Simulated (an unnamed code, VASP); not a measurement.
One calculation of Al9N, two programs

The input INCAR:

```
ALGO = Normal
DIPOL = 0.5 0.5 0.297
EDIFF = 1E-7
ENCUT = 520
GGA = PE
IDIPOL = 3
ISIF = 2
ISMEAR = 0
LASPH = T
LCHARG = F
LDIPOL = T
LREAL = Auto
LWAVE = F
NBANDS = 48
NELM = 80
PREC = Accurate
SIGMA = 0.1
```

KPOINTS

```
k-points
0
Gamma
  5 3 1
```

The input POSCAR:

```
Al9N
1.0
    5.7070863110      0.0000000000      0.0000000000
   -1.4267715777      9.7014842372      0.0000000000
    0.0000000000      0.0000000000     22.7903703877
Al N
18 2
Direct
    0.2662216041      0.0648864163      0.1755127245
    0.7662216041      0.0648864163      0.1755127245
    0.3354806058      0.3419224231      0.2192029851
    0.8354806058      0.3419224231      0.2192029851
    0.1493324061      0.5973296244      0.2279410371
    0.6493324061      0.5973296244      0.2279410371
    0.4631842064      0.8527368258      0.2366790893
    0.9631842064      0.8527368258      0.2366790893
    0.0319772075      0.1277109158      0.2808262501
    0.5319772075      0.1277109158      0.2808262501
    0.0997917578      0.4042231245      0.3301071117
    0.5997917578      0.4042231245      0.3301071117
    0.4144000538      0.6596656467      0.3369822073
    0.9144000538      0.6596656467      0.3369822073
    0.2263076930      0.9110819227      0.3449259125
    0.7263076930      0.9110819227      0.3449259125
    0.2962427187      0.1814071959      0.3857054641
    0.7962427187      0.1814071959      0.3857054641
    0.3799362750      0.9110819227      0.4348490270
    0.5726791109      0.9110819227      0.4348490270
```

Input for the unnamed code:

```yaml
crystal:
  lattice:
    - [5.707086311, 0.0, 0.0]
    - [-1.4267715777, 9.7014842372, 0.0]
    - [0.0, 0.0, 22.7903703877]
  atoms:
    - { symbol: Al, position: [0.2662216041, 0.0648864163, 0.1755127245] }
    - { symbol: Al, position: [0.7662216041, 0.0648864163, 0.1755127245] }
    - { symbol: Al, position: [0.3354806058, 0.3419224231, 0.2192029851] }
    - { symbol: Al, position: [0.8354806058, 0.3419224231, 0.2192029851] }
    - { symbol: Al, position: [0.1493324061, 0.5973296244, 0.2279410371] }
    - { symbol: Al, position: [0.6493324061, 0.5973296244, 0.2279410371] }
    - { symbol: Al, position: [0.4631842064, 0.8527368258, 0.2366790893] }
    - { symbol: Al, position: [0.9631842064, 0.8527368258, 0.2366790893] }
    - { symbol: Al, position: [0.0319772075, 0.1277109158, 0.2808262501] }
    - { symbol: Al, position: [0.5319772075, 0.1277109158, 0.2808262501] }
    - { symbol: Al, position: [0.0997917578, 0.4042231245, 0.3301071117] }
    - { symbol: Al, position: [0.5997917578, 0.4042231245, 0.3301071117] }
    - { symbol: Al, position: [0.4144000538, 0.6596656467, 0.3369822073] }
    - { symbol: Al, position: [0.9144000538, 0.6596656467, 0.3369822073] }
    - { symbol: Al, position: [0.226307693, 0.9110819227, 0.3449259125] }
    - { symbol: Al, position: [0.726307693, 0.9110819227, 0.3449259125] }
    - { symbol: Al, position: [0.2962427187, 0.1814071959, 0.3857054641] }
    - { symbol: Al, position: [0.7962427187, 0.1814071959, 0.3857054641] }
    - { symbol: "N", position: [0.379936275, 0.9110819227, 0.434849027] }
    - { symbol: "N", position: [0.5726791109, 0.9110819227, 0.434849027] }
basis:
  ecutwfc: 420
kpoints:
  mp_grid: { grid: [5, 3, 1] }
hamiltonian:
  xc: pbe
  pseudopotentials: { kind: paw, paw: { folder: soft_1 } }
scf:
  occupations: { method: gaussian, width: 0.1 }
output:
  forces: true
  eigenvalues: true
efield:
  axis: 3
  dipole_correction: true
  ramp_width: 0.04
```

Alike in both runs: task single point; functional PBE; k mesh 5 × 3 × 1; occupations gaussian, width 0.1 eV; no spin polarisation.

|  | VASP | unnamed code |
| --- | --- | --- |
| version | VASP 6.6.1 | unnamed code |
| potentials or method | VASP PAW PBE potentials, release 64 (Al, N) | scalar-relativistic, plane waves, PAW |
| plane-wave cutoff (eV) | 520 | 420 |
| valence electrons in the cell | 64 | 64 |

```csv
,VASP,unnamed code,unnamed code less VASP
gap on the k mesh at the Fermi level (eV),none,none,-
rms of the force components (eV/Å),1.420,1.089,-0.3301
```

Atom by atom the forces differ by 0.336 eV/Å (rms over components). A gap of «none» marks a metal or a gap that the smearing closes. The functional is the same, so the differences come from potentials, cutoffs and numerics.

Noted on VASP's run: the standard files for N, O and F lose accuracy on very short bonds.

How long it took:

- unnamed code: 25 s of wall time on 1 thread of an AMD EPYC 9R45 (Zen 5), started by `dft run input.yaml --threads 1 --pin off --max-ram 3072MiB --backend cpu --events-out ev --progress --plain --runs-dir out`.

Each time is that of a single run on a shared host, so it is rough. A run may also have computed things that aren't shown. The unnamed code was a development build.
